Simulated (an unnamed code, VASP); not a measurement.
Ta: VASP beside the unnamed code

Contents of INCAR:

```
SYSTEM = Ta
ALGO = Fast
EDIFF = 1E-7
ENCUT = 520
GGA = PE
ISIF = 2
ISMEAR = 0
LASPH = .True.
LCHARG = .False.
LREAL = .False.
LWAVE = .False.
NBANDS = 12
NELM = 60
PREC = Accurate
SIGMA = 0.15
```

KPOINTS

```
k-points
0
Gamma
  26 26 26
  0 0 0
```

File POSCAR:

```
Ta
1.0
   -1.5266432345      1.5266432345      1.7257706129
    1.5266432345     -1.5266432345      1.7257706129
    1.5266432345      1.5266432345     -1.7257706129
Ta
1
Direct
    0.0000000000      0.0000000000      0.0000000000
```

Input for the unnamed code:

```yaml
crystal:
  lattice:
    - [-1.5266432345, 1.5266432345, 1.7257706129]
    - [1.5266432345, -1.5266432345, 1.7257706129]
    - [1.5266432345, 1.5266432345, -1.7257706129]
  atoms:
    - { symbol: Ta, position: [0.0, 0.0, 0.0] }
basis:
  ecutwfc: 420
kpoints:
  mp_grid: { grid: [26, 26, 26] }
hamiltonian:
  xc: pbe
scf:
  occupations: { method: gaussian, width: 0.15 }
output:
  forces: true
  stress: true
  eigenvalues: true
```

Change from the starting cell: strain -0.080 along x and y, +0.040 along z, atoms carried along.

Alike in both runs: task single point; functional PBE; k mesh 26 × 26 × 26; occupations gaussian, width 0.15 eV; no spin polarisation.

|  | VASP | unnamed code |
| --- | --- | --- |
| version | VASP 6.6.1 | unnamed code |
| potentials or method | VASP PAW PBE potentials, release 64 (Ta_pv) | scalar-relativistic, plane waves, PAW |
| plane-wave cutoff (eV) | 520 | 420 |
| valence electrons in the cell | 11 | 13 |

|  | VASP | unnamed code | unnamed code less VASP |
| --- | --- | --- | --- |
| gap on the k mesh at the Fermi level (eV) | none | none | - |
| pressure (GPa) | 33.8 | 33.4 | -0.38 |
| traceless stress, the component that is largest in VASP (GPa) | -11.69 | -11.71 | -0.028 |

A gap of «none» marks a metal or a gap that the smearing closes. Both programs put the cell under a high pressure, so it lies far from rest at this level. The functional is the same, so the differences come from potentials, cutoffs and numerics. VASP's potentials hold 11 valence electrons a cell and the unnamed code's 13, so a difference there can come from the potentials and not from the codes.

Neither program's run includes spin-orbit coupling.

Run times:

|  | VASP | unnamed code |
| --- | --- | --- |
| wall time | not given | 13 s |
| run on | 1 core | 2 threads |
| processor | Intel Xeon 8259CL | Intel Xeon at 2.5 GHz (Skylake/Cascade Lake) |
| launch command | `mpirun -np 1 vasp_std > vasp.out` | `dft run input.yaml --threads 2 --pin off --max-ram 5120MiB --backend cpu --events-out ev --progress --plain --runs-dir out` |

Each time is that of a single run on a shared host, so it is rough. A time includes anything else that the run computed. The unnamed code was a development build. These times show the scale of the cost.
